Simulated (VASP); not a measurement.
Input of a VASP 6.6.1 run:

INCAR

```
SYSTEM = HgTe
PREC = Accurate ; ENCUT = 520
EDIFF = 1E-6 ; ISMEAR = -1
SIGMA = 0.1 ; LREAL = .False.
LASPH = .True. ; NELM = 100
ALGO = Normal ; ISIF = 2
LWAVE = .False. ; LCHARG = .True.
LELF = .True. ; LVHAR = .True.
NBANDS = 26
```

KPOINTS

```
regular mesh
0
Gamma
  4 4 4
  0 0 0
```

The input POSCAR:

```
HgTe
1.0
    2.9925180000     -3.4669290000      0.0000000000
    2.9925180000      3.4669290000      0.0000000000
    0.0000000000      0.0000000000      5.7981570000
Hg Te
2 2
Direct
    0.3430500000      0.6569500000      0.7500000000
    0.6569500000      0.3430500000      0.2500000000
    0.7764548314      0.2068368314      0.7500000000
    0.2151910000      0.7848090000      0.2500000000
```

Potentials or basis: VASP PAW LDA potentials, release 64 (Hg, Te).

Run with:

```console
$ cat potpaw_LDA.64/Hg/POTCAR potpaw_LDA.64/Te/POTCAR > POTCAR
$ mpirun -np 1 vasp_std > vasp.out
```

(1) What does it give for the largest force?

(2) Predict the pressure.

(3) Estimate the band gap on the k mesh.

Results:

(1) 0.256 eV/Å.

(2) -4.5 GPa.

(3) zero (band 18 reaches 4.03 eV, above the bottom of band 19 at 2.03 eV).

Caveat: spin-orbit coupling is left out, which moves the levels of the heavy elements.

Run time: the LDA single point behind this (4 atoms in its input) took 46 s of wall time on one MPI rank of Intel Xeon 6975P-C (Granite Rapids). The host was shared with other jobs.
